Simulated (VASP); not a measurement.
Runs of VASP 6.6.1 on TePb. It takes space group Fm-3m (No. 225, cubic). Conventional cell: a = 6.454 Å, b = 6.454 Å, c = 6.454 Å, α = 90.00°, β = 90.00°, γ = 90.00°. Within 4.2 Å of Pb (site symmetry m-3m) lie 6 Te at 3.23 Å. Te (site symmetry m-3m) has 6 Pb at 3.23 Å within 4.2 Å. 

```csv
level,k mesh,grid for exact exchange (PRECFOCK),share of exact exchange,screening parameter,gap on the mesh (eV),pressure (GPa)
PBE-based global hybrid with 35 % exact exchange,4 × 4 × 4,Normal,0.35,-,2.13,0.6
PBE,4 × 4 × 4,-,-,-,0.73,2.3
PBE-based screened hybrid with 25 % exact exchange,4 × 4 × 4,Normal,0.25,0.6 1/Å,0.78,(a)
PBE,6 × 6 × 6,-,-,-,0.73,2.3
PBE-based global hybrid with 10 % exact exchange,4 × 4 × 4,Normal,0.1,-,(b),1.7
```

Alike in all rows: task single point; potentials or basis VASP PAW PBE potentials, release 64 (Pb_d, Te); no spin polarisation; cell as given; cutoff (eV) 520; smearing gaussian 0.05 eV.

Q: Estimate the missing entries.

A: (a) 1.6; (b) 1.11.

Caveats: some runs use coarse meshes; spin-orbit coupling is left out, which moves the levels of the heavy elements; the PAW data sets were made with another functional, which shifts forces and pressure a little (at least some runs).

A k mesh can miss the band edges, and the runs leave out spin-orbit coupling on Pb, Te.

Time and hardware: 5 timed runs behind this (inputs of 2 atoms) needed 21 s to 28 min of wall time each (median 16 min), on one MPI rank of virtual AMD Turin. Launch command: `mpirun -np 1 vasp_std > vasp.out`. The hosts were shared, so the times are rough.
